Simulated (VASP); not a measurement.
# Si5W2 in VASP: further runs

The runs below take Si5W2 through single point, with PBE.

All numbers are computed with VASP 6.6.1; they aren't measurements. Logs are shortened: lines on timing, memory, paths and dates and some standing lists are left out, and cuts for length are marked.

## (1) The cell of the first run

The cell holds a slab with vacuum, 7 atoms: a = 3.229 Å, b = 3.229 Å, c = 21.937 Å, α = 90.00°, β = 90.00°, γ = 90.00°.

## (2) Single point, PBE

File INCAR:

```
PREC = Accurate
ENCUT = 520
EDIFF = 1E-6
ISMEAR = 0
SIGMA = 0.1
LREAL = False
LASPH = True
NELM = 100
ALGO = Normal
ISIF = 2
LWAVE = False
LCHARG = False
LDIPOL = True
IDIPOL = 3
DIPOL = 0.5 0.5 0.364
GGA = PE
NBANDS = 33
```

File KPOINTS:

```
Automatic mesh
0
Gamma
  8 8 1
```

File POSCAR:

```
Si5W2
1.0
    3.2292919635      0.0000000000      0.0000000000
    0.0000000000      3.2292919635      0.0000000000
    0.0000000000      0.0000000000     21.9372962601
Si W
5 2
Direct
    0.0000000000      0.0000000000      0.1823378758
    0.0000000000      0.0000000000      0.3009901014
    0.5000000000      0.5000000000      0.3590107496
    0.5000000000      0.5000000000      0.4757786072
    0.6250000000      0.7500000000      0.5733872713
    0.5000000000      0.5000000000      0.2416639886
    0.0000000000      0.0000000000      0.4178382285
```

Potentials or basis: VASP PAW PBE potentials, release 64 (Si, W_sv).

The run is started by

```
$ cat potpaw_PBE.64/Si/POTCAR potpaw_PBE.64/W_sv/POTCAR > POTCAR
$ mpirun -np 1 vasp_std > vasp.out
```

OUTCAR:

```text
PREC = Accurate
   ENCUT = 520
   EDIFF = 1E-6
   ISMEAR = 0
   LREAL = False
   LASPH = True
   NELM = 100
   ISIF = 2
   GGA = PE

 ion  position               nearest neighbor table
   1  0.000  0.000  0.182-   2 2.60   6 2.63   6 2.63   6 2.63   6 2.63
   2  0.000  0.000  0.301-   7 2.56   1 2.60   3 2.61   3 2.61   3 2.61   3 2.61   6 2.63   6 2.63
                             6 2.63   6 2.63
   3  0.500  0.500  0.359-   4 2.56   6 2.57   2 2.61   2 2.61   2 2.61   2 2.61   7 2.62   7 2.62
                             7 2.62   7 2.62
   4  0.500  0.500  0.476-   5 2.32   3 2.56   7 2.61   7 2.61   7 2.61   7 2.61
   5  0.625  0.750  0.573-   4 2.32
   6  0.500  0.500  0.242-   3 2.57   2 2.63   2 2.63   2 2.63   2 2.63   1 2.63   1 2.63   1 2.63
                             1 2.63
   7  0.000  0.000  0.418-   2 2.56   4 2.61   4 2.61   4 2.61   4 2.61   3 2.62   3 2.62   3 2.62
                             3 2.62

  LATTYP: Found a simple tetragonal cell.
 ALAT       =     3.2292919635
 C/A-ratio  =     6.7932217056

  Lattice vectors:

 A1 = (   3.2292919635,   0.0000000000,   0.0000000000)
 A2 = (   0.0000000000,   3.2292919635,   0.0000000000)
 A3 = (   0.0000000000,   0.0000000000,  21.9372962601)

Analysis of symmetry for initial positions (statically):
=====================================================================
 Subroutine PRICEL returns:
 Original cell was already a primitive cell.

 Routine SETGRP: Setting up the symmetry group for a
 simple tetragonal supercell.

 Subroutine GETGRP returns: Found  1 space group operations
 (whereof  1 operations were pure point group operations)
 out of a pool of 16 trial point group operations.

The static configuration has the point symmetry C_1 .

Analysis of symmetry for dynamics (positions and initial velocities):
=====================================================================
 Subroutine PRICEL returns:
 Original cell was already a primitive cell.

 Routine SETGRP: Setting up the symmetry group for a
 simple tetragonal supercell.

 Subroutine GETGRP returns: Found  1 space group operations
 (whereof  1 operations were pure point group operations)
 out of a pool of 16 trial point group operations.

The dynamic configuration has the point symmetry C_1 .

 Subroutine INISYM returns: Found  1 space group operations
 (whereof  1 operations are pure point group operations),
 and found     1 'primitive' translations

----------------------------------------------------------------------------------------

                                     Primitive cell

  volume of cell :     228.7693

  direct lattice vectors                    reciprocal lattice vectors
     3.229291964  0.000000000  0.000000000     0.309665404  0.000000000  0.000000000
     0.000000000  3.229291964  0.000000000     0.000000000  0.309665404  0.000000000
     0.000000000  0.000000000 21.937296260     0.000000000  0.000000000  0.045584469

  length of vectors
     3.229291964  3.229291964 21.937296260     0.309665404  0.309665404  0.045584469

  position of ions in fractional coordinates (direct lattice)
     0.000000000  0.000000000  0.182337876
     0.000000000  0.000000000  0.300990101
     0.500000000  0.500000000  0.359010750
     0.500000000  0.500000000  0.475778607
     0.625000000  0.750000000  0.573387271
     0.500000000  0.500000000  0.241663989
     0.000000000  0.000000000  0.417838229

  ion indices of the primitive-cell ions
   primitive index   ion index
                 1           1
                 2           2
                 3           3
                 4           4
                 5           5
                 6           6
                 7           7

----------------------------------------------------------------------------------------

 KPOINTS: Automatic mesh

Automatic generation of k-mesh.
 Grid dimensions read from file:
 generate k-points for:    8    8    1

 Generating k-lattice:

  Cartesian coordinates                     Fractional coordinates (reciprocal lattice)
     0.038708175  0.000000000  0.000000000     0.125000000  0.000000000  0.000000000
     0.000000000  0.038708175  0.000000000     0.000000000  0.125000000  0.000000000
     0.000000000  0.000000000  0.045584469     0.000000000  0.000000000  1.000000000

  Length of vectors
     0.038708175  0.038708175  0.045584469

  Shift w.r.t. Gamma in fractional coordinates (k-lattice)
     0.000000000  0.000000000  0.000000000

 Subroutine IBZKPT returns following result:
 ===========================================

 Found     34 irreducible k-points:

 Following reciprocal coordinates:
            Coordinates               Weight
  0.000000  0.000000  0.000000      1.000000
  0.125000  0.000000  0.000000      2.000000
  0.000000  0.125000  0.000000      2.000000
  0.250000  0.000000  0.000000      2.000000
  0.000000  0.250000  0.000000      2.000000
  0.375000  0.000000  0.000000      2.000000
[... 16 lines left out ...]
 -0.250000  0.250000  0.000000      2.000000
  0.375000  0.250000  0.000000      2.000000
 [... further k-points ...]
   k-points           NKPTS =     34   k-points in BZ     NKDIM =     34   number of bands    NBANDS=     33
   number of dos      NEDOS =    301   number of ions     NIONS =      7
   total plane-waves  NPLWV =  96768
   dimension x,y,z NGX =    24 NGY =   24 NGZ =  168
   dimension x,y,z NGXF=    48 NGYF=   48 NGZF=  336
   ions per type =               5   2
   NGX,Y,Z   is equivalent  to a cutoff of  12.36, 12.36, 12.73 a.u.
   NGXF,Y,Z  is equivalent  to a cutoff of  24.71, 24.71, 25.46 a.u.
 SYSTEM =  unknown system
   PREC   = accura    normal or accurate (medium, high low for compatibility)
   ISTART =      0    job   : 0-new  1-cont  2-samecut
   ICHARG =      2    charge: 1-file 2-atom 10-const
   ISPIN  =      1    spin polarized calculation?
   LNONCOLLINEAR =      F non collinear calculations
   LSORBIT =      F    spin-orbit coupling
   LASPH  =      T    aspherical Exc in radial PAW
   ENCUT  =  520.0 eV  38.22 Ry    6.18 a.u.   6.00  6.00 40.79*2*pi/ulx,y,z
   NELM   =    100;   NELMIN=  2; NELMDL= -5     # of ELM steps
   EDIFF  = 0.1E-05   stopping-criterion for ELM
   LREAL  =      F    real-space projection
   EDIFFG = 0.1E-04   stopping-criterion for IOM
   NSW    =      0    number of steps for IOM
   IBRION =     -1    ionic relax: 0-MD 1-quasi-New 2-CG
   NFREE  =      0    steps in history (QN), initial steepest desc. (CG)
   ISIF   =      2    stress and relaxation
   ISYM   =      2    0-nonsym 1-usesym 2-fastsym
   POTIM  = 0.5000    time-step for ionic-motion
   TEBEG  =    0.0;   TEEND  =   0.0 temperature during run
   PSTRESS=    0.0 pullay stress
   NELECT =      48.0000    total number of electrons
   NUPDOWN=      -1.0000    fix difference up-down
   EMIN   =  10.00;   EMAX   =-10.00  energy-range for DOS
   EFERMI =   0.00;   METHOD = LEGACY
   ISMEAR =     0;   SIGMA  =   0.10  broadening in eV -4-tet -1-fermi 0-gaus
   EFERMI_NEDOS =   21; number of points for ismear=-14 and -15
   IALGO  =     38    algorithm
   IMIX   =      4    mixing-type and parameters
     AMIX     =   0.40;   BMIX     =  1.00
     AMIX_MAG =   1.60;   BMIX_MAG =  1.00
  volume/ion in A,a.u.               =      32.68       220.54
  Fermi-wavevector in a.u.,A,eV,Ry     =   0.972798  1.838322 12.875682  0.946336
  Thomas-Fermi vector in A             =   2.103126
   LORBIT       =      0    0 simple, 1 ext, 2 COOP (PROOUT), +10 PAW based schemes
   GGA     = PE    functional components
   LHFCALC =     F    Hartree Fock is set to
   AEXX    =    0.0000 exact exchange contribution
   IVDW    =     0    specifies the selected vdW correction
   LEPSILON=     F    determine dielectric tensor
   LRPA    =     F    only Hartree local field effects (RPA)
 non-spin polarized calculation
 Gauss-broadening in eV      SIGMA  =   0.10
  energy-cutoff  :      520.00
  volume of cell :      228.77
 maximum number of plane-waves:      6214
   NGX = 13   NGY = 13   NGZ = 81

 dipolmoment           0.000000      0.000000     -0.000788 electrons x Angstroem

 number of electron      47.9999999 magnetization

 dipolmoment           0.000000      0.000000      0.019251 electrons x Angstroem

 Free energy of the ion-electron system (eV)
  ---------------------------------------------------
  ext. energy  EPLUGINS =         0.00000000
  ---------------------------------------------------
  free energy    TOTEN  =       -51.16856848 eV

  energy without entropy =      -51.14834402  energy(sigma->0) =      -51.15845625

 E-fermi :   2.0908     XC(G=0):  -6.3139

 val. band max:        2.0876211248   @ k =  -0.3750   0.5000   0.0000
 cond. band min:       2.0948728605   @ k =   0.1250   0.1250   0.0000
 fundamental gap:      0.0072517357
 Fermi energy:         2.0908437749

 k-point     1 :       0.0000    0.0000    0.0000
  band No.  band energies     occupation
      1     -71.6126      2.00000
      2     -71.5790      2.00000
      3     -35.8675      2.00000
      4     -35.8366      2.00000
      5     -35.8242      2.00000
      6     -35.8220      2.00000
[... 25 lines left out ...]
     32       5.8914      0.00000
     33       6.3842      0.00000

 k-point     2 :       0.1250    0.0000    0.0000
  band No.  band energies     occupation
      1     -71.6116      2.00000
      2     -71.5780      2.00000
      3     -35.8642      2.00000
      4     -35.8520      2.00000
      5     -35.8363      2.00000
      6     -35.8214      2.00000
[... 25 lines left out ...]
     32       5.9880      0.00000
     33       6.5653      0.00000
[... 754 lines left out ...]
     32       5.9095      0.00000
     33       6.4100      0.00000

 k-point    24 :       0.3750    0.2500    0.0000
  band No.  band energies     occupation
      1     -71.6033      2.00000
      2     -71.5696      2.00000
      3     -35.9813      2.00000
      4     -35.9532      2.00000
      5     -35.9057      2.00000
      6     -35.8946      2.00000
[... 25 lines left out ...]
     32       5.8965      0.00000
     33       6.2190      0.00000

 [... further k-points ...]

------------------------ aborting loop because EDIFF is reached ----------------------------------------

 vacuum level on the upper side and lower side of the slab       (xc-potential included)         0.028        -0.178

  FORCE on cell =-STRESS in cart. coord.  units (eV):
  Direction    XX          YY          ZZ          XY          YZ          ZX
  --------------------------------------------------------------------------------------
  -------------------------------------------------------------------------------------
  Total       -3.1967957     -3.1293346      0.1692082     -0.4001837      0.0648013     -0.0997344
  in kB      -22.3886418    -21.9161800      1.1850435     -2.8026715      0.4538332     -0.6984865
  external PRESSURE =     -14.3732594 kB  Pullay stress =       0.0000000 kB

 VOLUME and BASIS-vectors are now :
 -----------------------------------------------------------------------------
  energy-cutoff  :      520.00
  volume of cell :      228.77
      direct lattice vectors                 reciprocal lattice vectors
     3.229291964  0.000000000  0.000000000     0.309665404  0.000000000  0.000000000
     0.000000000  3.229291964  0.000000000     0.000000000  0.309665404  0.000000000
     0.000000000  0.000000000 21.937296260     0.000000000  0.000000000  0.045584469

 POSITION                                       TOTAL-FORCE (eV/Angst)
 -----------------------------------------------------------------------------------
      0.00000      0.00000      4.00000        -0.007638     -0.008384      0.346708
      0.00000      0.00000      6.60291         0.016324      0.025558     -0.339471
      1.61465      1.61465      7.87573        -0.038625     -0.066447     -0.162568
      1.61465      1.61465     10.43730        -0.097850     -0.298288      0.383886
      2.01831      2.42197     12.57857         0.023833      0.152713     -0.009750
      1.61465      1.61465      5.30145         0.026989      0.036426     -0.118168
      0.00000      0.00000      9.16624         0.076967      0.158423     -0.100636
 -----------------------------------------------------------------------------------
    total drift:                               -0.000059     -0.000072     -0.000242

  FREE ENERGIE OF THE ION-ELECTRON SYSTEM (eV)
  ---------------------------------------------------
  free  energy   TOTEN  =       -51.1685684762 eV

  energy  without entropy=      -51.1483440221  energy(sigma->0) =      -51.15845625

 vacuum level on the upper side and lower side of the slab         6.848         6.563
```

Run time: 4.4 min. Hardware: 1 thread of AMD EPYC 9R45 (Zen 5), shared host; peak memory 0.39 GiB.

What came out:

* Free energy: -51.1686 eV
* Largest force: 0.496 eV/Å
* Band gap on the k mesh: zero (bands 24 and 25 overlap by 1.22 eV)

Forces on the atoms (eV/Å):
```
Si  -0.008 -0.008  0.347
Si   0.016  0.026 -0.339
Si  -0.039 -0.066 -0.163
Si  -0.098 -0.298  0.384
Si   0.024  0.153 -0.010
W    0.027  0.036 -0.118
W    0.077  0.158 -0.101
```

Caveat: spin-orbit coupling is left out, which moves the levels of the heavy elements.

## (3) Single point, PBE

File INCAR:

```
PREC = Accurate
ENCUT = 520
EDIFF = 1E-6
ISMEAR = 0
SIGMA = 0.1
LREAL = F
LASPH = T
NELM = 60
ALGO = Normal
ISIF = 2
LWAVE = F
LCHARG = F
LDIPOL = T
IDIPOL = 3
DIPOL = 0.5 0.5 0.362
GGA = PE
NBANDS = 33
```

File KPOINTS:

```
regular mesh
0
Gamma
  8 8 1
```

Changes to POSCAR since step 2:

```diff
@@ -12,3 +12,3 @@
     0.5000000000      0.5000000000      0.4757786072
-    0.6250000000      0.7500000000      0.5733872713
+    0.7500000000      0.8750000000      0.5569910107
     0.5000000000      0.5000000000      0.2416639886
```

Potentials or basis: VASP PAW PBE potentials, release 64 (Si, W_sv).

The run is started by

```
$ cat potpaw_PBE.64/Si/POTCAR potpaw_PBE.64/W_sv/POTCAR > POTCAR
$ mpirun -np 1 vasp_std > vasp.out
```

Wall time 4.2 min (1 thread of AMD EPYC 9R45 (Zen 5), shared host); peak memory 0.39 GiB.

The run converged. Its results:

```yaml
Free_energy: -51.3768 eV
Largest_force: 0.761 eV/Å
Band_gap_on_the_k_mesh: zero (bands 24 and 25 overlap by 1.06 eV)
```

Forces on the atoms (eV/Å):
```
Si  -0.019 -0.010  0.322
Si   0.021  0.023 -0.401
Si  -0.049 -0.061 -0.230
Si  -0.295 -0.701  0.013
Si   0.310  0.636  0.017
W    0.051  0.028 -0.188
W   -0.019  0.086  0.466
```

Levels at points of the mesh, in eV from the Fermi level:
| k point | band 22 | band 23 | band 24 | band 25 | band 26 | band 27 |
| --- | --- | --- | --- | --- | --- | --- |
| (0.00, 0.00, 0.00) | 0.01 | 0.75 | 0.86 | 0.88 | 1.00 | 1.13 |
| (0.50, 0.00, 0.00) | -1.44 | -0.19 | -0.12 | -0.05 | 0.87 | 2.85 |
| (0.00, 0.50, 0.00) | -1.86 | -0.19 | -0.12 | -0.05 | 1.48 | 2.79 |
| (0.50, 0.50, 0.00) | -1.93 | -1.86 | -0.89 | -0.20 | 0.67 | 1.58 |

Caveat: spin-orbit coupling is left out, which moves the levels of the heavy elements.

## (4) Single point, PBE

File INCAR:

```
SYSTEM = Si5W2
  PREC = Accurate
  ENCUT = 520
  EDIFF = 1E-7
  ISMEAR = 0
  SIGMA = 0.1
  LREAL = .FALSE.
  LASPH = .TRUE.
  NELM = 80
  ALGO = Normal
  ISIF = 2
  LWAVE = .FALSE.
  LCHARG = .FALSE.
  LDIPOL = .TRUE.
  IDIPOL = 3
  DIPOL = 0.5 0.5 0.363
  GGA = PE
  NBANDS = 33
```

File KPOINTS:

```
regular mesh
0
G
  8 8 1
  0 0 0
```

Changes to POSCAR since step 3:

```diff
@@ -12,3 +12,3 @@
     0.5000000000      0.5000000000      0.4757786072
-    0.7500000000      0.8750000000      0.5569910107
+    0.6250000000      0.8750000000      0.5630799339
     0.5000000000      0.5000000000      0.2416639886
```

The run is started by

```
$ cat potpaw_PBE.64/Si/POTCAR potpaw_PBE.64/W_sv/POTCAR > POTCAR
$ mpirun -np 1 vasp_std > vasp.out
```

Run time: 5.1 min. Hardware: 1 thread of AMD EPYC 9R45 (Zen 5), shared host; peak memory 0.39 GiB.

It converged, with:

```
Free energy            : -51.3065 eV
Largest force          : 0.687 eV/Å
Band gap on the k mesh : zero (bands 24 and 25 overlap by 0.93 eV)
```

Forces on the atoms (eV/Å):
```
Si  -0.014 -0.010  0.327
Si   0.017  0.024 -0.388
Si  -0.036 -0.063 -0.257
Si  -0.094 -0.668  0.129
Si   0.065  0.569 -0.005
W    0.034  0.031 -0.111
W    0.027  0.117  0.306
```

Levels at points of the mesh, in eV from the Fermi level:
```
           k point  band 22  band 23  band 24  band 25  band 26  band 27
(0.00, 0.00, 0.00)    -0.26     0.77     0.82     0.85     0.99     1.04
(0.50, 0.00, 0.00)    -1.19    -0.27    -0.14    -0.06     0.02     2.83
(0.00, 0.50, 0.00)    -1.88    -0.21    -0.15    -0.06     1.13     2.69
(0.50, 0.50, 0.00)    -1.92    -1.86    -1.20    -0.11     0.93     1.68
```

Caveat: spin-orbit coupling is left out, which moves the levels of the heavy elements.

## (5) Summary

| cell | gap on the mesh (eV) | largest force (eV/Å) |
| --- | --- | --- |
| as given, atomic positions A | none | 0.50 |
| as given, atomic positions B | none | 0.76 |
| as given, atomic positions C | none | 0.69 |

Alike in all rows: task single point; level PBE; potentials or basis VASP PAW PBE potentials, release 64 (Si, W_sv); no spin polarisation; k mesh 8 × 8 × 1; cutoff (eV) 520; smearing gaussian 0.1 eV.

Caveats: spin-orbit coupling is left out, which moves the levels of the heavy elements.

Absolute energies hang on the potentials; compare differences alone.
